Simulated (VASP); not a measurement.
Here is a VASP 6.6.1 calculation.

File INCAR:

```
ALGO     = Normal         # electronic algorithm
EDIFF    = 1E-6           # SCF threshold, eV
ENCUT    = 520            # plane-wave cutoff, eV
GGA      = PS             # functional
ISIF     = 2              # what is computed and relaxed
ISMEAR   = -1             # smearing method
LASPH    = T              # aspherical terms in the spheres
LCHARG   = T              # write CHGCAR
LELF     = T              # ELF
LREAL    = F              # projectors in reciprocal space
LVHAR    = T            
LWAVE    = F              # write WAVECAR
NBANDS   = 28             # bands
NELM     = 80             # most SCF steps
PREC     = Accurate       # precision mode
SIGMA    = 0.05           # smearing width, eV
```

The input KPOINTS:

```
k-points
0
Gamma
  7 7 6
```

POSCAR

```
SnO
1.0
    3.5569282073      0.0000000000      0.0000000000
    0.0000000000      3.5569282073      0.0000000000
    0.0000000000      0.0000000000      4.0149785986
Sn O
2 2
Direct
    0.5000000000      0.0000000000      0.7097400029
    0.0000000000      0.5000000000      0.2902599971
    0.0000000000      0.0000000000      0.0000000000
    0.5000000000      0.5000000000      0.0000000000
```

Potentials or basis: VASP PAW PBE potentials, release 64 (Sn_d, O).

Run with:

```bash
$ cat potpaw_PBE.64/Sn_d/POTCAR potpaw_PBE.64/O/POTCAR > POTCAR
$ mpirun -np 1 vasp_std > vasp.out
```

What does it give for the largest force?

0.113 eV/Å.

Estimate the band gap on the k mesh.

zero (bands 20 and 21 overlap by 1.73 eV).

What does it give for the pressure?

30.6 GPa.

Forces on the atoms (eV/Å):
```
Sn   0.000  0.000 -0.113
Sn   0.000  0.000  0.113
O    0.000  0.000  0.000
O    0.000  0.000  0.000
```

Caveat: the cell stands under pressure; the PAW data sets were made with another functional, which shifts forces and pressure a little; spin-orbit coupling is left out, which moves the levels of the heavy elements.

The PBEsol single point behind this (4 atoms in its input) took 31 s on one MPI rank of Intel Xeon 6975P-C (Granite Rapids). The host was shared, so the time is rough.
